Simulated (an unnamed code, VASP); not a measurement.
# MnO in VASP and in the unnamed code

INCAR

```
  PREC = Accurate
  ENCUT = 700
  EDIFF = 1E-6
  ISMEAR = 0
  SIGMA = 0.05
  LREAL = F
  LASPH = T
  NELM = 200
  ALGO = Normal
  ISIF = 2
  LWAVE = F
  LCHARG = F
  ISPIN = 2
  MAGMOM = 4.27 -4.27 0 0
  LORBIT = 11
  LMAXMIX = 4
  LDAU = T
  LDAUTYPE = 2
  LDAUL = 2 -1
  LDAUU = 6 0
  LDAUJ = 0 0
  LDAUPRINT = 1
  GGA = CA
  NBANDS = 33
  GGA_COMPAT = F
```

KPOINTS

```
Automatic mesh
0
Gamma
  7 7 7
```

File POSCAR:

```
MnO
1.0
    2.6723886600      0.0000000000      2.6723886600
    0.0000000000      2.6723886600      2.6723886600
    0.0000000000      0.0000000000      5.3447773200
Mn O
2 2
Direct
    0.0000000000      0.0000000000      0.0000000000
    0.0000000000      0.0000000000      0.5000000000
    0.5000000000      0.5000000000      0.7500000000
    0.5000000000      0.5000000000      0.2500000000
```

Input for the unnamed code:

```yaml
crystal:
  lattice:
    - [2.67238866, 0.0, 2.67238866]
    - [0.0, 2.67238866, 2.67238866]
    - [0.0, 0.0, 5.34477732]
  atoms:
    - { symbol: Mn, position: [0.0, 0.0, 0.0], spin: 4.35 }
    - { symbol: O, position: [0.5, 0.5, 0.75] }
    - { symbol: Mn, position: [0.0, 0.0, 0.5], spin: -1.74 }
    - { symbol: O, position: [0.5, 0.5, 0.25] }
basis:
  ecutwfc: 420
  ecutrho_ratio: 4
kpoints:
  mp_grid: { grid: [7, 7, 7] }
hamiltonian:
  xc: lda
  hubbard:
    sites: [{ site: 0, l: d, u_eff: 6.0 }, { site: 2, l: d, u_eff: 6.0 }]
scf:
  occupations: { method: gaussian, width: 0.05 }
  lower_state_search: "off"
  max_iter: 150
output:
  forces: true
  stress: true
  eigenvalues: true
  populations: true
  hubbard: { sites: [{ site: 0, l: d }, { site: 2, l: d }] }
magnetization:
  spin_polarized: true
  spin_locking: { lock_spins: true, n_iters: 12 }
```

Alike in both runs: task single point; functional LDA; k mesh 7 × 7 × 7; occupations gaussian, width 0.05 eV; collinear spin; Hubbard terms Mn d U = 6.0 eV.

|  | VASP | unnamed code |
| --- | --- | --- |
| version | VASP 6.6.1 | unnamed code |
| potentials or method | VASP PAW LDA potentials, release 64 (Mn_sv, O) | scalar-relativistic, plane waves, PAW |
| plane-wave cutoff (eV) | 700 | 420 |
| valence electrons in the cell | 42 | 42 |

|  | VASP | unnamed code | unnamed code less VASP |
| --- | --- | --- | --- |
| gap on the k mesh at the Fermi level (eV) | 2.16 | 1.98 | -0.177 |
| least direct gap on the mesh (eV) | 3.22 | 3.13 | -0.094 |
| pressure (GPa) | 1.0 | 8.3 | +7.33 |
| net moment per atom (μB) | 0.00 | 0.00 | 0.000 |
| size of the moment on the site where the two differ most (μB) | 4.46 | 4.27 | -0.181 |

LDA's correlation is that of Perdew and Zunger in VASP and of Perdew and Wang (1992) in the unnamed code. Site moments also hang on the region over which each program counts them. The programs project onto different local orbitals, so the same U acts differently, and such runs can settle in different states. The unnamed code's warnings: stress scf threshold loose.

Cost of the runs:

|  | VASP | unnamed code |
| --- | --- | --- |
| wall time | not given | 2.4 s |
| run on | 1 core | 2 threads |
| processor | AMD EPYC 7R43 (Zen 3) | Intel Xeon 6975P-C (Granite Rapids) |
| launch command | `mpirun -np 1 vasp_std > vasp.out` | `dft run input.yaml --threads 2 --pin off --max-ram 3072MiB --backend cpu --events-out ev --progress --plain --runs-dir out` |

Each time is that of a single run on a shared host, so it is rough. A run may also have computed things that aren't shown. The unnamed code was a development build. These times show the scale of the cost.
